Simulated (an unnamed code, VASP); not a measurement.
# One calculation of Sb, two programs

INCAR

```
SYSTEM = Sb
ALGO = Normal
EDIFF = 1E-6
EDIFFG = -0.04
ENCUT = 600
GGA = PE
IBRION = 2
ISIF = 3
ISMEAR = 0
LASPH = .True.
LCHARG = .False.
LREAL = .False.
LWAVE = .False.
NELM = 60
NSW = 90
PREC = Accurate
SIGMA = 0.1
```

Contents of KPOINTS:

```
k-points
0
Gamma
  3 3 3
  0 0 0
```

POSCAR

```
Sb
1.0
    3.7785610100      2.1815532100      3.0286874900
   -3.7785610100      2.1815532100      3.0286874900
    0.0000000000     -4.3631064300      3.0286874900
Sb
5
Direct
    0.2467715700      0.7532284300      0.0000000000
    0.0000000000      0.2467715700      0.7532284300
    0.7532284300      0.0000000000      0.2467715700
    0.2578843500      0.2578843500      0.2578843500
    0.7421156500      0.7421156500      0.7421156500
```

Input for the unnamed code:

```yaml
crystal:
  lattice:
    - [3.77856101, 2.18155321, 3.02868749]
    - [-3.77856101, 2.18155321, 3.02868749]
    - [0.0, -4.36310643, 3.02868749]
  atoms:
    - { symbol: Sb, position: [0.24677157, 0.75322843, 0.0] }
    - { symbol: Sb, position: [0.0, 0.24677157, 0.75322843] }
    - { symbol: Sb, position: [0.75322843, 0.0, 0.24677157] }
    - { symbol: Sb, position: [0.25788435, 0.25788435, 0.25788435] }
    - { symbol: Sb, position: [0.74211565, 0.74211565, 0.74211565] }
basis:
  ecutwfc: 420
kpoints:
  mp_grid: { grid: [3, 3, 3] }
hamiltonian:
  xc: pbe
scf:
  occupations: { method: gaussian, width: 0.1 }
  lower_state_search: "off"
output:
  forces: true
  stress: true
  eigenvalues: true
relax:
  adjacent_minimum: "off"
  f_tol: 0.04
  max_steps: 70
  cell: { stress_tol: 0.4 }
```

Alike in both runs: task relaxation of cell and atoms; functional PBE; k mesh 3 × 3 × 3; occupations gaussian, width 0.1 eV; no spin polarisation.

```csv
,VASP,unnamed code
version,VASP 6.6.1,unnamed code
potentials or method,"VASP PAW PBE potentials, release 64 (Sb), cutoff 600 eV","scalar-relativistic, plane waves, PAW"
valence electrons in the cell,25,75
```

The unnamed code gave:

| Item | Value |
| --- | --- |
| gap on the k mesh at the Fermi level, each at its own relaxed structure (eV) | none |
| relaxed volume (Å³/atom) | 34.43 |
| relaxed length of the cell vector where the two differ most in proportion (Å) | 5.566 |

Q: Estimate VASP's values.

A: gap on the k mesh at the Fermi level, each at its own relaxed structure (eV): none; relaxed volume (Å³/atom): 34.65; relaxed length of the cell vector where the two differ most in proportion (Å): 5.581.

A gap of «none» marks a metal or a gap that the smearing closes. VASP's potentials hold 25 valence electrons a cell and the unnamed code's 75, so a difference there can come from the potentials and not from the codes.

The k mesh is coarse, so the values compare programs but aren't converged. Neither program's run includes spin-orbit coupling. Noted on VASP's run: the volume moved by over 15 %.

Cost of the runs:

- unnamed code: 10 s of wall time on 1 thread of an Intel Xeon 6975P-C (Granite Rapids), started by `dft run input.yaml --threads 1 --pin off --max-ram 2560MiB --backend cpu --events-out ev --progress --plain --runs-dir out`.

Each run was timed once on a shared host, so it is rough. The unnamed code's time covers its whole relaxation, of 5 steps. The unnamed code was a development build. These times show the scale of the cost.
